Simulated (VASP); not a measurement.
# Al2TlHgSe4 (P1) in VASP: a series of runs

Al2TlHgSe4 is run at these levels: PBE; tasks: single point.

Program: VASP 6.6.1. These are calculated values, not measurements. Logs are shortened: lines on timing, memory, paths and dates and some standing lists are left out, and cuts for length are marked.

## Step 1: The cell of the first run

The typed cell holds 8 atoms: a = 6.431 Å, b = 6.767 Å, c = 6.508 Å, α = 104.54°, β = 117.50°, γ = 56.65°.

## Step 2: Single point, PBE

INCAR

```
SYSTEM = Al2TlHgSe4
PREC = Accurate ; ENCUT = 400
EDIFF = 1E-6 ; ISMEAR = -1
SIGMA = 0.05 ; LREAL = .False.
LASPH = .True. ; NELM = 120
ALGO = Normal ; ISIF = 2
LWAVE = .False. ; LCHARG = .False.
GGA = PE ; NBANDS = 38
GGA_COMPAT = .False.
```

KPOINTS

```
Automatic mesh
0
Gamma
  3 3 3
  0 0 0
```

POSCAR

```
Al2TlHgSe4
1.0
    0.2811300000     -0.1172030000      6.4237010000
    4.1616140000     -4.0547300000      3.4678860000
    3.9557570000      4.1300040000     -3.1064830000
Hg Tl Se Al
1 1 4 2
Direct
    0.2444113130      0.0173101264      0.9944621429
    0.7451365827      0.9958065511      1.0011975630
    0.6661998918      0.4880016144      0.8056869707
    0.1270450916      0.1887595562      0.5062336746
    0.3281667814      0.4966457775      0.1474356114
    0.8752291124      0.8279627001      0.5188611625
    0.7408184601      0.4849616149      0.4723231635
    0.2801059023      0.5073390132      0.5106847280
```

Potentials or basis: VASP PAW PBE potentials, release 64 (Hg, Tl_d, Se, Al).

Started as:

```bash
cat potpaw_PBE.64/Hg/POTCAR potpaw_PBE.64/Tl_d/POTCAR potpaw_PBE.64/Se/POTCAR potpaw_PBE.64/Al/POTCAR > POTCAR
mpirun -np 1 vasp_std > vasp.out
```

OUTCAR:

```text
SYSTEM = Al2TlHgSe4
   PREC = Accurate
   ENCUT = 400
   EDIFF = 1E-6
   ISMEAR = -1
   LREAL = .False.
   LASPH = .True.
   NELM = 120
   ISIF = 2
   GGA = PE

 ion  position               nearest neighbor table
   1  0.244  0.017  0.994-   2 3.12   3 3.19   4 3.27   2 3.31
   2  0.745  0.996  0.001-   1 3.12   5 3.21   5 3.28   1 3.31   6 3.38   6 3.41
   3  0.666  0.488  0.806-   8 2.29   7 2.42   1 3.19
   4  0.127  0.189  0.506-   7 2.12   8 2.81   1 3.27
   5  0.328  0.497  0.147-   7 2.49   8 2.50   2 3.21   2 3.28
   6  0.875  0.828  0.519-   8 2.31   7 2.80   2 3.38   2 3.41
   7  0.741  0.485  0.472-   4 2.12   3 2.42   5 2.49   6 2.80   8 3.01
   8  0.280  0.507  0.511-   3 2.29   6 2.31   5 2.50   4 2.81   7 3.01

  LATTYP: Found a triclinic cell.
 ALAT       =     6.7665426746
 B/A-ratio  =     1.1925276002
 C/A-ratio  =     0.9503993721
 COS(alpha) =     0.0364639915
 COS(beta)  =     0.5497368630
 COS(gamma) =     0.6029338124

  Lattice vectors:

 A1 = (  -4.1616140000,   4.0547300000,  -3.4678860000)
 A2 = (   0.0752730000,   8.0675310000,  -0.1506680000)
 A3 = (  -0.2811300000,   0.1172030000,  -6.4237010000)

Analysis of symmetry for initial positions (statically):
=====================================================================
 Subroutine PRICEL returns:
 Original cell was already a primitive cell.

 Routine SETGRP: Setting up the symmetry group for a
 triclinic supercell.

 Subroutine GETGRP returns: Found  1 space group operations
 (whereof  1 operations were pure point group operations)
 out of a pool of  2 trial point group operations.

The static configuration has the point symmetry C_1 .

Analysis of symmetry for dynamics (positions and initial velocities):
=====================================================================
 Subroutine PRICEL returns:
 Original cell was already a primitive cell.

 Routine SETGRP: Setting up the symmetry group for a
 triclinic supercell.

 Subroutine GETGRP returns: Found  1 space group operations
 (whereof  1 operations were pure point group operations)
 out of a pool of  2 trial point group operations.

The dynamic configuration has the point symmetry C_1 .

 Subroutine INISYM returns: Found  1 space group operations
 (whereof  1 operations are pure point group operations),
 and found     1 'primitive' translations

----------------------------------------------------------------------------------------

                                     Primitive cell

  volume of cell :     209.8320

  direct lattice vectors                    reciprocal lattice vectors
     0.281130000 -0.117203000  6.423701000    -0.008227692  0.126987759  0.158350521
     4.161614000 -4.054730000  3.467886000     0.124698900 -0.125261751 -0.007742835
     3.955757000  4.130004000 -3.106483000     0.122192633  0.122755515 -0.003107975

  length of vectors
     6.430917909  6.766542675  6.508085979     0.203146433  0.176918833  0.173232836

  position of ions in fractional coordinates (direct lattice)
     0.244411313  0.017310126  0.994462143
     0.745136583  0.995806551  0.001197563
     0.666199892  0.488001614  0.805686971
     0.127045092  0.188759556  0.506233675
     0.328166781  0.496645777  0.147435611
     0.875229112  0.827962700  0.518861163
     0.740818460  0.484961615  0.472323164
     0.280105902  0.507339013  0.510684728

  ion indices of the primitive-cell ions
   primitive index   ion index
                 1           1
                 2           2
                 3           3
                 4           4
                 5           5
                 6           6
                 7           7
                 8           8

----------------------------------------------------------------------------------------

 KPOINTS: Automatic mesh

Automatic generation of k-mesh.
 Grid dimensions read from file:
 generate k-points for:    3    3    3

 Generating k-lattice:

  Cartesian coordinates                     Fractional coordinates (reciprocal lattice)
    -0.002742564  0.042329253  0.052783507     0.333333333  0.000000000 -0.000000000
     0.041566300 -0.041753917 -0.002580945     0.000000000  0.333333333 -0.000000000
     0.040730878  0.040918505 -0.001035992     0.000000000 -0.000000000  0.333333333

  Length of vectors
     0.067715478  0.058972944  0.057744279

  Shift w.r.t. Gamma in fractional coordinates (k-lattice)
     0.000000000  0.000000000  0.000000000

 Subroutine IBZKPT returns following result:
 ===========================================

 Found     14 irreducible k-points:

 Following reciprocal coordinates:
            Coordinates               Weight
  0.000000  0.000000  0.000000      1.000000
  0.333333  0.000000 -0.000000      2.000000
  0.000000  0.333333  0.000000      2.000000
  0.333333  0.333333  0.000000      2.000000
 -0.333333  0.333333  0.000000      2.000000
  0.000000  0.000000  0.333333      2.000000
  0.333333  0.000000  0.333333      2.000000
 -0.333333  0.000000  0.333333      2.000000
  0.000000  0.333333  0.333333      2.000000
  0.333333  0.333333  0.333333      2.000000
 -0.333333  0.333333  0.333333      2.000000
  0.000000 -0.333333  0.333333      2.000000
  0.333333 -0.333333  0.333333      2.000000
 -0.333333 -0.333333  0.333333      2.000000
   k-points           NKPTS =     14   k-points in BZ     NKDIM =     14   number of bands    NBANDS=     38
   number of dos      NEDOS =    301   number of ions     NIONS =      8
   total plane-waves  NPLWV =  84672
   dimension x,y,z NGX =    42 NGY =   48 NGZ =   42
   dimension x,y,z NGXF=    84 NGYF=   96 NGZF=   84
   ions per type =               1   1   4   2
   NGX,Y,Z   is equivalent  to a cutoff of  10.86, 11.79, 10.73 a.u.
   NGXF,Y,Z  is equivalent  to a cutoff of  21.71, 23.59, 21.46 a.u.
 SYSTEM =  Al2TlHgSe4
   PREC   = accura    normal or accurate (medium, high low for compatibility)
   ISTART =      0    job   : 0-new  1-cont  2-samecut
   ICHARG =      2    charge: 1-file 2-atom 10-const
   ISPIN  =      1    spin polarized calculation?
   LNONCOLLINEAR =      F non collinear calculations
   LSORBIT =      F    spin-orbit coupling
   LASPH  =      T    aspherical Exc in radial PAW
   ENCUT  =  400.0 eV  29.40 Ry    5.42 a.u.  10.49 11.03 10.61*2*pi/ulx,y,z
   NELM   =    120;   NELMIN=  2; NELMDL= -5     # of ELM steps
   EDIFF  = 0.1E-05   stopping-criterion for ELM
   LREAL  =      F    real-space projection
   EDIFFG = 0.1E-04   stopping-criterion for IOM
   NSW    =      0    number of steps for IOM
   IBRION =     -1    ionic relax: 0-MD 1-quasi-New 2-CG
   NFREE  =      0    steps in history (QN), initial steepest desc. (CG)
   ISIF   =      2    stress and relaxation
   ISYM   =      2    0-nonsym 1-usesym 2-fastsym
   POTIM  = 0.5000    time-step for ionic-motion
   TEBEG  =    0.0;   TEEND  =   0.0 temperature during run
   PSTRESS=    0.0 pullay stress
   NELECT =      55.0000    total number of electrons
   NUPDOWN=      -1.0000    fix difference up-down
   EMIN   =  10.00;   EMAX   =-10.00  energy-range for DOS
   EFERMI =   0.00;   METHOD = LEGACY
   ISMEAR =    -1;   SIGMA  =   0.05  broadening in eV -4-tet -1-fermi 0-gaus
   EFERMI_NEDOS =   21; number of points for ismear=-14 and -15
   IALGO  =     38    algorithm
   IMIX   =      4    mixing-type and parameters
     AMIX     =   0.40;   BMIX     =  1.00
     AMIX_MAG =   1.60;   BMIX_MAG =  1.00
  volume/ion in A,a.u.               =      26.23       177.00
  Fermi-wavevector in a.u.,A,eV,Ry     =   1.047704  1.979873 14.934884  1.097683
  Thomas-Fermi vector in A             =   2.182595
   LORBIT       =      0    0 simple, 1 ext, 2 COOP (PROOUT), +10 PAW based schemes
   GGA     = PE    functional components
   LHFCALC =     F    Hartree Fock is set to
   AEXX    =    0.0000 exact exchange contribution
   IVDW    =     0    specifies the selected vdW correction
   LEPSILON=     F    determine dielectric tensor
   LRPA    =     F    only Hartree local field effects (RPA)
 non-spin polarized calculation
  energy-cutoff  :      400.00
  volume of cell :      209.83
 maximum number of plane-waves:      3827
 NGX is ok and might be reduce to    42
   NGX = 21   NGY = 23   NGZ = 21

 number of electron      55.0000000 magnetization

 Free energy of the ion-electron system (eV)
  ---------------------------------------------------
  ext. energy  EPLUGINS =         0.00000000
  ---------------------------------------------------
  free energy    TOTEN  =       -27.31514199 eV

  energy without entropy =      -27.28167912  energy(sigma->0) =      -27.29841056

 E-fermi :   2.8414     XC(G=0):  -9.1432

 val. band max:        2.8047094789   @ k =   0.3333   0.3333   0.3333
 cond. band min:       2.8502564566   @ k =   0.3333   0.3333   0.0000
 fundamental gap:      0.0455469778
 Fermi energy:         2.8413961506

 k-point     1 :       0.0000    0.0000    0.0000
  band No.  band energies     occupation
      1     -10.3758      2.00000
      2      -9.3793      2.00000
      3      -9.1865      2.00000
      4      -8.9133      2.00000
      5      -7.6703      2.00000
      6      -7.5753      2.00000
[... 30 lines left out ...]
     37       8.8913      0.00000
     38       9.2805      0.00000

 k-point     2 :       0.3333    0.0000   -0.0000
  band No.  band energies     occupation
      1     -10.1193      2.00000
      2      -9.5648      2.00000
      3      -9.2506      2.00000
      4      -8.9502      2.00000
      5      -7.6409      2.00000
      6      -7.5830      2.00000
[... 30 lines left out ...]
     37       8.6502      0.00000
     38       8.9192      0.00000
[... 449 lines left out ...]
     37       8.6048      0.00000
     38       8.7973      0.00000

 k-point    14 :      -0.3333   -0.3333    0.3333
  band No.  band energies     occupation
      1     -10.1375      2.00000
      2      -9.5052      2.00000
      3      -9.2837      2.00000
      4      -8.9949      2.00000
      5      -7.6376      2.00000
      6      -7.5867      2.00000
[... 30 lines left out ...]
     37       8.6551      0.00000
     38       8.9852      0.00000

------------------------ aborting loop because EDIFF is reached ----------------------------------------

  FORCE on cell =-STRESS in cart. coord.  units (eV):
  Direction    XX          YY          ZZ          XY          YZ          ZX
  --------------------------------------------------------------------------------------
  -------------------------------------------------------------------------------------
  Total        1.8640037      3.6457285      3.0555131     -2.8916805      6.3214716     -5.3852879
  in kB       14.2326441     27.8370462     23.3304426    -22.0794950     48.2677461    -41.1194929
  external PRESSURE =      21.8000443 kB  Pullay stress =       0.0000000 kB

 VOLUME and BASIS-vectors are now :
 -----------------------------------------------------------------------------
  energy-cutoff  :      400.00
  volume of cell :      209.83
      direct lattice vectors                 reciprocal lattice vectors
     0.281130000 -0.117203000  6.423701000    -0.008227692  0.126987759  0.158350521
     4.161614000 -4.054730000  3.467886000     0.124698900 -0.125261751 -0.007742835
     3.955757000  4.130004000 -3.106483000     0.122192633  0.122755515 -0.003107975

 POSITION                                       TOTAL-FORCE (eV/Angst)
 -----------------------------------------------------------------------------------
      4.07460      4.00830     -1.45923        -0.024119      0.105442     -0.163718
      4.35838     -4.12011      8.23616        -0.048692      0.165874      0.157715
      5.40527      1.27069      3.46895         0.672489      0.409958      0.398304
      2.82380      1.31049     -0.10191        -1.781861      1.895288      3.468787
      2.74232     -1.44332      3.37235         0.814910      0.608046      0.056415
      5.74420     -1.31685      6.88166        -0.235621     -0.262301     -1.428321
      4.09488     -0.10252      4.97332         1.988160     -2.629756     -1.537046
      4.21024      0.01918      1.97228        -1.385266     -0.292551     -0.952136
 -----------------------------------------------------------------------------------
    total drift:                               -0.000122      0.000202     -0.000197

  FREE ENERGIE OF THE ION-ELECTRON SYSTEM (eV)
  ---------------------------------------------------
  free  energy   TOTEN  =       -27.3151419918 eV

  energy  without entropy=      -27.2816791229  energy(sigma->0) =      -27.29841056
```

Wall time 2 min (1 thread of Intel Xeon 8481C, shared host); peak memory 0.33 GiB.

What came out:

```yaml
Free_energy: -27.3151 eV
Pressure: 2.2 GPa
Largest_force: 4.336 eV/Å
Band_gap_on_the_k_mesh: zero (an odd number of electrons rules out a gap without spin polarisation)
```

Forces in eV/Å, atoms in the order of the input:
```
Hg  -0.024  0.105 -0.164
Tl  -0.049  0.166  0.158
Se   0.672  0.410  0.398
Se  -1.782  1.895  3.469
Se   0.815  0.608  0.056
Se  -0.236 -0.262 -1.428
Al   1.988 -2.630 -1.537
Al  -1.385 -0.293 -0.952
```

Stress tensor (GPa, compression positive):
```
 1.42 -2.21 -4.11
-2.21  2.78  4.83
-4.11  4.83  2.33
```

Levels at points of the mesh, in eV from the Fermi level:
| k point | band 25 | band 26 | band 27 | band 28 | band 29 | band 30 |
| --- | --- | --- | --- | --- | --- | --- |
| (0.00, 0.00, 0.00) | -1.05 | -0.94 | -0.91 | -0.33 | 2.95 | 2.99 |

Caveat: the k points lie up to 0.40 Å⁻¹ apart, too coarse for converged energies and pressures of a metal; spin-orbit coupling is left out, which moves the levels of the heavy elements; an odd number of electrons without spin polarisation forces a metal; a magnetic or distorted state may lie lower.

## Step 3: Single point, PBE

INCAR

```
PREC     = Accurate       # precision mode
ENCUT    = 400            # plane-wave cutoff, eV
EDIFF    = 1E-6           # SCF threshold, eV
ISMEAR   = -1             # smearing method
SIGMA    = 0.05           # smearing width, eV
LREAL    = False          # projectors in reciprocal space
LASPH    = True           # aspherical terms in the spheres
NELM     = 120            # most SCF steps
ALGO     = Normal         # electronic algorithm
ISIF     = 2              # what is computed and relaxed
LWAVE    = False          # write WAVECAR
LCHARG   = False          # write CHGCAR
GGA      = PE             # functional
NBANDS   = 38             # bands
GGA_COMPAT= False
```

KPOINTS

```
Automatic mesh
0
Gamma
  3 3 3
```

POSCAR

```
Al2TlHgSe4
1.0
    0.2811300000     -0.1172030000      6.4237010000
    4.1616140000     -4.0547300000      3.4678860000
    3.9557570000      4.1300040000     -3.1064830000
Hg Tl Se Al
1 1 4 2
Direct
    0.2420609207      0.0187522241      0.9942872868
    0.7482220832      0.9952007726      1.0025104822
    0.6717582786      0.4863412142      0.8079806695
    0.1261187250      0.1876981389      0.5065035694
    0.3300460890      0.4962251986      0.1487324447
    0.8679745195      0.8333048161      0.5165593676
    0.7367389709      0.5000241626      0.4594281241
    0.2926035251      0.4949555493      0.5049423985
```

Potentials or basis: VASP PAW PBE potentials, release 64 (Hg, Tl_d, Se, Al).

Started as:

```bash
cat potpaw_PBE.64/Hg/POTCAR potpaw_PBE.64/Tl_d/POTCAR potpaw_PBE.64/Se/POTCAR potpaw_PBE.64/Al/POTCAR > POTCAR
mpirun -np 1 vasp_std > vasp.out
```

Wall time 1.8 min (1 thread of Intel Xeon 8481C, shared host); peak memory 0.33 GiB.

Results (log left out):

* Free energy: -27.5259 eV
* Pressure: 1.1 GPa
* Largest force: 3.651 eV/Å
* Band gap on the k mesh: zero (an odd number of electrons rules out a gap without spin polarisation)

Forces in eV/Å, atoms in the order of the input:
```
Hg  -0.041  0.107 -0.119
Tl  -0.063  0.154  0.112
Se   0.436  0.039  0.446
Se  -1.458  1.515  2.985
Se   0.613  0.363  0.132
Se  -0.835  0.233 -0.885
Al   2.018 -1.972 -1.163
Al  -0.670 -0.438 -1.509
```

Stress tensor (GPa, compression positive):
```
 0.56 -1.54 -3.08
-1.54  2.03  3.86
-3.08  3.86  0.62
```

Levels at points of the mesh, in eV from the Fermi level:
| k point | band 26 | band 27 | band 28 | band 29 | band 30 | band 31 |
| --- | --- | --- | --- | --- | --- | --- |
| (0.00, 0.00, 0.00) | -0.97 | -0.86 | -0.45 | 2.84 | 3.02 | 3.34 |

Caveat: the k points lie up to 0.40 Å⁻¹ apart, too coarse for converged energies and pressures of a metal; spin-orbit coupling is left out, which moves the levels of the heavy elements; an odd number of electrons without spin polarisation forces a metal; a magnetic or distorted state may lie lower.

## Step 4: Single point, PBE

INCAR

```
SYSTEM = Al2TlHgSe4
PREC = Accurate
ENCUT = 400
EDIFF = 1E-6
ISMEAR = -1
SIGMA = 0.05
LREAL = .FALSE.
LASPH = .TRUE.
NELM = 120
ALGO = Normal
ISIF = 2
LWAVE = .FALSE.
LCHARG = .TRUE.
GGA = PE
LELF = .TRUE.
LVHAR = .TRUE.
NBANDS = 38
GGA_COMPAT = .FALSE.
```

KPOINTS

```
regular mesh
0
G
  3 3 3
  0 0 0
```

POSCAR

```
Al2TlHgSe4
1.0
    0.2811300000     -0.1172030000      6.4237010000
    4.1616140000     -4.0547300000      3.4678860000
    3.9557570000      4.1300040000     -3.1064830000
Hg Tl Se Al
1 1 4 2
Direct
    0.2416535056      0.0186240713      0.9933963978
    0.7508878977      0.9956765075      1.0034154252
    0.6767014058      0.4848050637      0.8103994744
    0.1264198778      0.1852212953      0.5043133449
    0.3338444764      0.4953669684      0.1502906249
    0.8603883589      0.8370520757      0.5135346745
    0.7241999678      0.5196163770      0.4486943647
    0.3035734141      0.4808963010      0.4998177662
```

Started as:

```bash
cat potpaw_PBE.64/Hg/POTCAR potpaw_PBE.64/Tl_d/POTCAR potpaw_PBE.64/Se/POTCAR potpaw_PBE.64/Al/POTCAR > POTCAR
mpirun -np 1 vasp_std > vasp.out
```

Wall time 1.7 min (1 thread of Intel Xeon 8481C, shared host); peak memory 0.33 GiB.

The run converged. Its results:

```yaml
Free_energy: -27.7356 eV
Pressure: 0.0 GPa
Largest_force: 2.332 eV/Å
Band_gap_on_the_k_mesh: zero (an odd number of electrons rules out a gap without spin polarisation)
```

Forces in eV/Å, atoms in the order of the input:
```
Hg  -0.057  0.090 -0.085
Tl  -0.079  0.146  0.083
Se   0.252 -0.257  0.340
Se  -0.723  0.534  2.152
Se   0.382  0.061  0.083
Se  -1.083  0.432 -0.558
Al   1.499 -0.709 -0.239
Al  -0.190 -0.296 -1.776
```

Stress tensor (GPa, compression positive):
```
-0.21 -0.58 -2.01
-0.58  0.78  2.56
-2.01  2.56 -0.70
```

Levels at points of the mesh, in eV from the Fermi level:
| k point | band 26 | band 27 | band 28 | band 29 | band 30 | band 31 |
| --- | --- | --- | --- | --- | --- | --- |
| (0.00, 0.00, 0.00) | -0.95 | -0.78 | -0.59 | 2.72 | 3.04 | 3.33 |

Caveat: the k points lie up to 0.40 Å⁻¹ apart, too coarse for converged energies and pressures of a metal; spin-orbit coupling is left out, which moves the levels of the heavy elements; an odd number of electrons without spin polarisation forces a metal; a magnetic or distorted state may lie lower.

## Step 5: Overview

| cell | gap on the mesh (eV) | pressure (GPa) | largest force (eV/Å) |
| --- | --- | --- | --- |
| as given, atomic positions A | none | 2.2 | 4.34 |
| as given, atomic positions B | none | 1.1 | 3.65 |
| as given, atomic positions C | none | 0.0 | 2.33 |

Alike in all rows: task single point; level PBE; potentials or basis VASP PAW PBE potentials, release 64 (Hg, Tl_d, Se, Al); no spin polarisation; k mesh 3 × 3 × 3; cutoff (eV) 400; smearing fermi-dirac 0.05 eV.

Caveats: all runs use coarse meshes; spin-orbit coupling is left out, which moves the levels of the heavy elements; an odd number of electrons without spin polarisation forces a metal; a magnetic or distorted state may lie lower.

Absolute energies hang on the potentials; compare differences alone.

The gap in the log of VASP goes by the Fermi energy; the results here count the filled bands.